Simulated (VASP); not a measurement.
# CaS (Fm-3m) in VASP: further runs

CaS is run at these levels: PBEsol; tasks: single point, relaxation of cell and atoms.

Everything below comes from runs of VASP 6.6.1. Logs are shortened: lines on timing, memory, paths and dates and some standing lists are left out, and cuts for length are marked.

### Step 1. The cell of the first run

Symmetry: Fm-3m, No. 225, cubic system. Conventional cell: a = 5.633 Å, b = 5.633 Å, c = 5.633 Å, α = 90.00°, β = 90.00°, γ = 90.00°. Within 3.7 Å of Ca (site symmetry m-3m) lie 6 S at 2.82 Å. Within 3.7 Å of S (site symmetry m-3m) lie 6 Ca at 2.82 Å.

### Step 2. Single point, PBEsol

INCAR reads:

```
PREC = Accurate ; ENCUT = 500
EDIFF = 1E-6 ; ISMEAR = 0
SIGMA = 0.02 ; LREAL = False
LASPH = True ; NELM = 120
ALGO = Normal ; ISIF = 2
LWAVE = False ; LCHARG = False
GGA = PS ; NBANDS = 15
GGA_COMPAT = False
```

KPOINTS reads:

```
regular mesh
0
Gamma
  8 8 8
```

POSCAR reads:

```
CaS
1.0
    0.0000000000      2.8163668441      2.8163668441
    2.8163668441      0.0000000000      2.8163668441
    2.8163668441      2.8163668441      0.0000000000
Ca S
1 1
Direct
    0.0000000000      0.0000000000      0.0000000000
    0.5000000000      0.5000000000      0.5000000000
```

Potentials or basis: VASP PAW PBE potentials, release 64 (Ca_sv, S).

The run is started by

```sh
$ cat potpaw_PBE.64/Ca_sv/POTCAR potpaw_PBE.64/S/POTCAR > POTCAR
$ mpirun -np 1 vasp_std > vasp.out
```

OUTCAR:

```text
PREC = Accurate
   ENCUT = 500
   EDIFF = 1E-6
   ISMEAR = 0
   LREAL = False
   LASPH = True
   NELM = 120
   ISIF = 2
   GGA = PS

 ion  position               nearest neighbor table
   1  0.000  0.000  0.000-   2 2.82   2 2.82   2 2.82   2 2.82   2 2.82   2 2.82
   2  0.500  0.500  0.500-   1 2.82   1 2.82   1 2.82   1 2.82   1 2.82   1 2.82

  LATTYP: Found a face centered cubic cell.
 ALAT       =     5.6327336882

  Lattice vectors:

 A1 = (   0.0000000000,   2.8163668441,   2.8163668441)
 A2 = (   2.8163668441,   0.0000000000,   2.8163668441)
 A3 = (   2.8163668441,   2.8163668441,   0.0000000000)

Analysis of symmetry for initial positions (statically):
=====================================================================
 Subroutine PRICEL returns:
 Original cell was already a primitive cell.

 Routine SETGRP: Setting up the symmetry group for a
 face centered cubic supercell.

 Subroutine GETGRP returns: Found 48 space group operations
 (whereof 48 operations were pure point group operations)
 out of a pool of 48 trial point group operations.

The static configuration has the point symmetry O_h .

Analysis of symmetry for dynamics (positions and initial velocities):
=====================================================================
 Subroutine PRICEL returns:
 Original cell was already a primitive cell.

 Routine SETGRP: Setting up the symmetry group for a
 face centered cubic supercell.

 Subroutine GETGRP returns: Found 48 space group operations
 (whereof 48 operations were pure point group operations)
 out of a pool of 48 trial point group operations.

The dynamic configuration has the point symmetry O_h .

 Subroutine INISYM returns: Found 48 space group operations
 (whereof 48 operations are pure point group operations),
 and found     1 'primitive' translations

----------------------------------------------------------------------------------------

                                     Primitive cell

  volume of cell :      44.6784

  direct lattice vectors                    reciprocal lattice vectors
     0.000000000  2.816366844  2.816366844    -0.177533691  0.177533691  0.177533691
     2.816366844  0.000000000  2.816366844     0.177533691 -0.177533691  0.177533691
     2.816366844  2.816366844  0.000000000     0.177533691  0.177533691 -0.177533691

  length of vectors
     3.982944188  3.982944188  3.982944188     0.307497372  0.307497372  0.307497372

  position of ions in fractional coordinates (direct lattice)
     0.000000000  0.000000000  0.000000000
     0.500000000  0.500000000  0.500000000

  ion indices of the primitive-cell ions
   primitive index   ion index
                 1           1
                 2           2

----------------------------------------------------------------------------------------

 KPOINTS: regular mesh

Automatic generation of k-mesh.
 Grid dimensions read from file:
 generate k-points for:    8    8    8

 Generating k-lattice:

  Cartesian coordinates                     Fractional coordinates (reciprocal lattice)
    -0.022191711  0.022191711  0.022191711     0.125000000  0.000000000  0.000000000
     0.022191711 -0.022191711  0.022191711     0.000000000  0.125000000  0.000000000
     0.022191711  0.022191711 -0.022191711     0.000000000  0.000000000  0.125000000

  Length of vectors
     0.038437172  0.038437172  0.038437172

  Shift w.r.t. Gamma in fractional coordinates (k-lattice)
     0.000000000  0.000000000  0.000000000

 Subroutine IBZKPT returns following result:
 ===========================================

 Found     29 irreducible k-points:

 Following reciprocal coordinates:
            Coordinates               Weight
  0.000000  0.000000  0.000000      1.000000
  0.125000  0.000000  0.000000      8.000000
  0.250000  0.000000  0.000000      8.000000
  0.375000  0.000000  0.000000      8.000000
  0.500000  0.000000  0.000000      4.000000
  0.125000  0.125000  0.000000      6.000000
[... 16 lines left out ...]
  0.500000  0.250000  0.125000     48.000000
 -0.375000  0.250000  0.125000     24.000000
 [... further k-points ...]
   k-points           NKPTS =     29   k-points in BZ     NKDIM =     29   number of bands    NBANDS=     15
   number of dos      NEDOS =    301   number of ions     NIONS =      2
   total plane-waves  NPLWV =  27000
   dimension x,y,z NGX =    30 NGY =   30 NGZ =   30
   dimension x,y,z NGXF=    60 NGYF=   60 NGZF=   60
   ions per type =               1   1
   NGX,Y,Z   is equivalent  to a cutoff of  12.52, 12.52, 12.52 a.u.
   NGXF,Y,Z  is equivalent  to a cutoff of  25.04, 25.04, 25.04 a.u.
 SYSTEM =  unknown system
   PREC   = accura    normal or accurate (medium, high low for compatibility)
   ISTART =      0    job   : 0-new  1-cont  2-samecut
   ICHARG =      2    charge: 1-file 2-atom 10-const
   ISPIN  =      1    spin polarized calculation?
   LNONCOLLINEAR =      F non collinear calculations
   LSORBIT =      F    spin-orbit coupling
   LASPH  =      T    aspherical Exc in radial PAW
   ENCUT  =  500.0 eV  36.75 Ry    6.06 a.u.   7.26  7.26  7.26*2*pi/ulx,y,z
   NELM   =    120;   NELMIN=  2; NELMDL= -5     # of ELM steps
   EDIFF  = 0.1E-05   stopping-criterion for ELM
   LREAL  =      F    real-space projection
   EDIFFG = 0.1E-04   stopping-criterion for IOM
   NSW    =      0    number of steps for IOM
   IBRION =     -1    ionic relax: 0-MD 1-quasi-New 2-CG
   NFREE  =      0    steps in history (QN), initial steepest desc. (CG)
   ISIF   =      2    stress and relaxation
   ISYM   =      2    0-nonsym 1-usesym 2-fastsym
   POTIM  = 0.5000    time-step for ionic-motion
   TEBEG  =    0.0;   TEEND  =   0.0 temperature during run
   PSTRESS=    0.0 pullay stress
   NELECT =      16.0000    total number of electrons
   NUPDOWN=      -1.0000    fix difference up-down
   EMIN   =  10.00;   EMAX   =-10.00  energy-range for DOS
   EFERMI =   0.00;   METHOD = LEGACY
   ISMEAR =     0;   SIGMA  =   0.02  broadening in eV -4-tet -1-fermi 0-gaus
   EFERMI_NEDOS =   21; number of points for ismear=-14 and -15
   IALGO  =     38    algorithm
   IMIX   =      4    mixing-type and parameters
     AMIX     =   0.40;   BMIX     =  1.00
     AMIX_MAG =   1.60;   BMIX_MAG =  1.00
  volume/ion in A,a.u.               =      22.34       150.75
  Fermi-wavevector in a.u.,A,eV,Ry     =   1.162561  2.196921 18.388916  1.351547
  Thomas-Fermi vector in A             =   2.299120
   LORBIT       =      0    0 simple, 1 ext, 2 COOP (PROOUT), +10 PAW based schemes
   GGA     = PS    functional components
   LHFCALC =     F    Hartree Fock is set to
   AEXX    =    0.0000 exact exchange contribution
   IVDW    =     0    specifies the selected vdW correction
   LEPSILON=     F    determine dielectric tensor
   LRPA    =     F    only Hartree local field effects (RPA)
 non-spin polarized calculation
 Gauss-broadening in eV      SIGMA  =   0.02
  energy-cutoff  :      500.00
  volume of cell :       44.68
 maximum number of plane-waves:      1158
 NGX is ok and might be reduce to    30

 number of electron      16.0000000 magnetization

 Free energy of the ion-electron system (eV)
  ---------------------------------------------------
  ext. energy  EPLUGINS =         0.00000000
  ---------------------------------------------------
  free energy    TOTEN  =       -10.91595251 eV

  energy without entropy =      -10.91595251  energy(sigma->0) =      -10.91595251

 E-fermi :   3.0201     XC(G=0):  -9.6502

 val. band max:        2.8877109399   @ k =   0.0000   0.0000   0.0000
 cond. band min:       5.0396705108   @ k =   0.5000   0.5000   0.0000
 fundamental gap:      2.1519595709
 Fermi energy:         3.0200841489

 k-point     1 :       0.0000    0.0000    0.0000
  band No.  band energies     occupation
      1     -35.9962      2.00000
      2     -17.0626      2.00000
      3     -17.0626      2.00000
      4     -17.0626      2.00000
      5      -8.5546      2.00000
      6       2.8877      2.00000
      7       2.8877      2.00000
      8       2.8877      2.00000
      9       6.9631      0.00000
     10       6.9631      0.00000
     11       6.9631      0.00000
     12       7.0635      0.00000
     13       7.6216      0.00000
     14       7.6216      0.00000
     15      13.5990      0.00000

 k-point     2 :       0.1250    0.0000    0.0000
  band No.  band energies     occupation
      1     -35.9941      2.00000
      2     -17.0934      2.00000
      3     -17.0649      2.00000
      4     -17.0649      2.00000
      5      -8.4347      2.00000
      6       2.1839      2.00000
      7       2.6406      2.00000
      8       2.6406      2.00000
      9       6.9661      0.00000
     10       7.2064      0.00000
     11       7.2064      0.00000
     12       7.8560      0.00000
     13       8.0595      0.00000
     14       8.0595      0.00000
     15      13.8529      0.00000

 k-point     3 :       0.2500    0.0000    0.0000
  band No.  band energies     occupation
      1     -35.9891      2.00000
      2     -17.1659      2.00000
      3     -17.0704      2.00000
      4     -17.0704      2.00000
      5      -8.1301      2.00000
      6       0.9537      2.00000
      7       2.1612      2.00000
      8       2.1612      2.00000
      9       7.0858      0.00000
     10       7.8221      0.00000
     11       7.8221      0.00000
     12       9.1420      0.00000
     13       9.1420      0.00000
     14       9.2367      0.00000
     15      13.3731      0.00000
[... 343 lines left out ...]
 k-point    23 :       0.5000    0.2500    0.1250
  band No.  band energies     occupation
      1     -35.9814      2.00000
      2     -17.2121      2.00000
      3     -17.1181      2.00000
      4     -17.0881      2.00000
      5      -7.7831      2.00000
      6       0.2402      2.00000
      7       1.4900      2.00000
      8       1.7324      2.00000
      9       7.1204      0.00000
     10       8.7927      0.00000
     11       9.0894      0.00000
     12       9.2375      0.00000
     13       9.8659      0.00000
     14      11.4670      0.00000
     15      11.8179      0.00000

 k-point    24 :      -0.3750    0.2500    0.1250
  band No.  band energies     occupation
      1     -35.9798      2.00000
      2     -17.2271      2.00000
      3     -17.1218      2.00000
      4     -17.0937      2.00000
      5      -7.6957      2.00000
      6       0.1007      2.00000
      7       1.2921      2.00000
      8       1.6382      2.00000
      9       7.8230      0.00000
     10       8.1734      0.00000
     11       9.4134      0.00000
     12       9.7491      0.00000
     13      10.0345      0.00000
     14      10.9802      0.00000
     15      12.3793      0.00000

 [... further k-points ...]

------------------------ aborting loop because EDIFF is reached ----------------------------------------

  FORCE on cell =-STRESS in cart. coord.  units (eV):
  Direction    XX          YY          ZZ          XY          YZ          ZX
  --------------------------------------------------------------------------------------
  -------------------------------------------------------------------------------------
  Total        0.0570283      0.0570283      0.0570283     -0.0000000      0.0000000      0.0000000
  in kB        2.0450470      2.0450470      2.0450470     -0.0000000      0.0000000      0.0000000
  external PRESSURE =       2.0450470 kB  Pullay stress =       0.0000000 kB

 VOLUME and BASIS-vectors are now :
 -----------------------------------------------------------------------------
  energy-cutoff  :      500.00
  volume of cell :       44.68
      direct lattice vectors                 reciprocal lattice vectors
     0.000000000  2.816366844  2.816366844    -0.177533691  0.177533691  0.177533691
     2.816366844  0.000000000  2.816366844     0.177533691 -0.177533691  0.177533691
     2.816366844  2.816366844  0.000000000     0.177533691  0.177533691 -0.177533691

 POSITION                                       TOTAL-FORCE (eV/Angst)
 -----------------------------------------------------------------------------------
      0.00000      0.00000      0.00000         0.000000     -0.000000     -0.000000
      2.81637      2.81637      2.81637        -0.000000      0.000000      0.000000
 -----------------------------------------------------------------------------------
    total drift:                               -0.000000      0.000000      0.000000

  FREE ENERGIE OF THE ION-ELECTRON SYSTEM (eV)
  ---------------------------------------------------
  free  energy   TOTEN  =       -10.9159525147 eV

  energy  without entropy=      -10.9159525147  energy(sigma->0) =      -10.91595251
```

Wall time 20 s (1 thread of Intel Xeon Platinum 8259CL at 2.50GHz (Skylake/Cascade Lake), shared host); peak memory 0.17 GiB.

What came out:

```yaml
Free_energy: -10.9160 eV
Pressure: 0.2 GPa
Band_gap_on_the_k_mesh: 2.15 eV (least direct gap 3.00 eV)
```

Caveat: the PAW data sets were made with another functional, which shifts forces and pressure a little. A k mesh can miss the band edges.

### Step 3. Relaxation of cell and atoms, PBEsol

This run uses another cell than the first one, of 22.55 Å³/atom.

INCAR reads:

```
SYSTEM = CaS
ALGO = Normal
EDIFF = 1E-7
EDIFFG = -0.002
ENCUT = 500
GGA = PS
GGA_COMPAT = .FALSE.
IBRION = 2
ISIF = 3
ISMEAR = 0
LASPH = .TRUE.
LCHARG = .FALSE.
LREAL = .FALSE.
LWAVE = .FALSE.
NELM = 120
NELMIN = 4
NSW = 100
PREC = Accurate
SIGMA = 0.02
```

KPOINTS reads:

```
k-points
0
G
  8 8 8
  0 0 0
```

POSCAR reads:

```
CaS
1.0
    0.0000000000      2.8250000000      2.8250000000
    2.8250000000      0.0000000000      2.8250000000
    2.8250000000      2.8250000000      0.0000000000
Ca S
1 1
Direct
    0.0000000000      0.0000000000      0.0000000000
    0.5000000000      0.5000000000      0.5000000000
```

Potentials or basis: VASP PAW PBE potentials, release 64 (Ca_sv, S).

The run is started by

```sh
$ cat potpaw_PBE.64/Ca_sv/POTCAR potpaw_PBE.64/S/POTCAR > POTCAR
$ mpirun -np 1 vasp_std > vasp.out
```

Run time: 36 s. Hardware: 1 thread of Intel Xeon Platinum 8259CL at 2.50GHz (Skylake/Cascade Lake), shared host; peak memory 0.18 GiB.

The run converged. Its results:

```yaml
Free_energy: -10.9162 eV
Relaxed_volume: 22.41 Å³/atom
Relaxed_cell: a = 3.987 Å, b = 3.987 Å, c = 3.987 Å, α = 60.00°, β = 60.00°, γ = 60.00°
Space_group_after_relaxing_to_0.1_Å: Fm-3m (No. 225)
Energy_gained_by_relaxing: 0.2 meV/atom
Ionic_steps: 3
Pressure_after_relaxing: 0.0 GPa
Band_gap_on_the_k_mesh: 2.16 eV (least direct gap 3.00 eV)
```

The path:
| step | energy change (eV) | largest force (eV/Å) | pressure (GPa) | volume (Å³) |
| --- | --- | --- | --- | --- |
| 1 | 0.0000 | 0.0000 | -0.36 | 45.09 |
| 2 | -0.0003 | 0.0000 | 0.09 | 44.76 |
| 3 | -0.0003 | 0.0000 | 0.00 | 44.82 |

Final structure:
```
Ca S
1.0
     0.00000    2.81944    2.81944
     2.81944    0.00000    2.81944
     2.81944    2.81944    0.00000
Ca S
1 1
Direct
  0.00000 0.00000 0.00000
  0.50000 0.50000 0.50000
```

Levels at points of the mesh, in eV from the valence-band top:
```tsv
k point	band 4	band 5	band 6	band 7	band 8	band 9	band 10	band 11	band 12
(0.00, 0.00, 0.00)	-19.96	-11.43	0.00	0.00	0.00	4.08	4.08	4.08	4.15
(0.50, 0.00, 0.00)	-19.98	-10.53	-3.27	-1.24	-1.24	5.11	6.11	6.26	6.26
(0.50, 0.50, 0.00)	-20.02	-10.76	-2.38	-0.84	-0.84	2.16	5.64	6.03	6.89
```

Caveat: the PAW data sets were made with another functional, which shifts forces and pressure a little. A k mesh can miss the band edges.
